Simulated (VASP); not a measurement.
Input of a VASP 6.6.1 run:

File INCAR:

```
PREC     = Accurate       # precision mode
ENCUT    = 600            # plane-wave cutoff, eV
EDIFF    = 1E-6           # SCF threshold, eV
ISMEAR   = 0              # smearing method
SIGMA    = 0.02           # smearing width, eV
LREAL    = False          # projectors in reciprocal space
LASPH    = True           # aspherical terms in the spheres
NELM     = 120            # most SCF steps
ALGO     = Normal         # electronic algorithm
ISIF     = 2              # what is computed and relaxed
LWAVE    = False          # write WAVECAR
LCHARG   = False          # write CHGCAR
GGA      = PE             # functional
NBANDS   = 28             # bands
GGA_COMPAT= False
```

KPOINTS

```
regular mesh
0
Gamma
  8 8 8
```

POSCAR

```
BaTiO3
1.0
    3.9313607562      0.0000000000      0.0000000000
    0.0000000000      3.9313607562      0.0000000000
    0.0000000000      0.0000000000      4.7500494544
Ba Ti O
1 1 3
Direct
    0.0000000000      0.0000000000     -0.0592526310
    0.5000000000      0.5000000000      0.4524948015
    0.5000000000      0.5000000000      0.0786346931
    0.5000000000      0.0000000000      0.5355615682
    0.0000000000      0.5000000000      0.5355615682
```

Potentials or basis: VASP PAW PBE potentials, release 64 (Ba_sv, Ti_sv, O).

Run with:

```sh
$ cat potpaw_PBE.64/Ba_sv/POTCAR potpaw_PBE.64/Ti_sv/POTCAR potpaw_PBE.64/O/POTCAR > POTCAR
$ mpirun -np 1 vasp_std > vasp.out
```

Problem. What does it give for the band gap on the k mesh?

Solution. 1.85 eV (least direct gap 2.62 eV).

Problem. Predict the pressure.

Solution. -2.3 GPa.

Problem. What does it give for the largest force?

Solution. 0.134 eV/Å.

Stress tensor (GPa, compression positive):
```
-2.38  0.00  0.00
 0.00 -2.38  0.00
 0.00  0.00 -2.16
```

Caveat: spin-orbit coupling is left out, which moves the levels of the heavy elements. A k mesh can miss the band edges.

Timing: the PBE single point behind this (5 atoms in its input) took 4.6 min on one MPI rank of virtual AMD Turin. The host was shared with other jobs, which can slow a run.
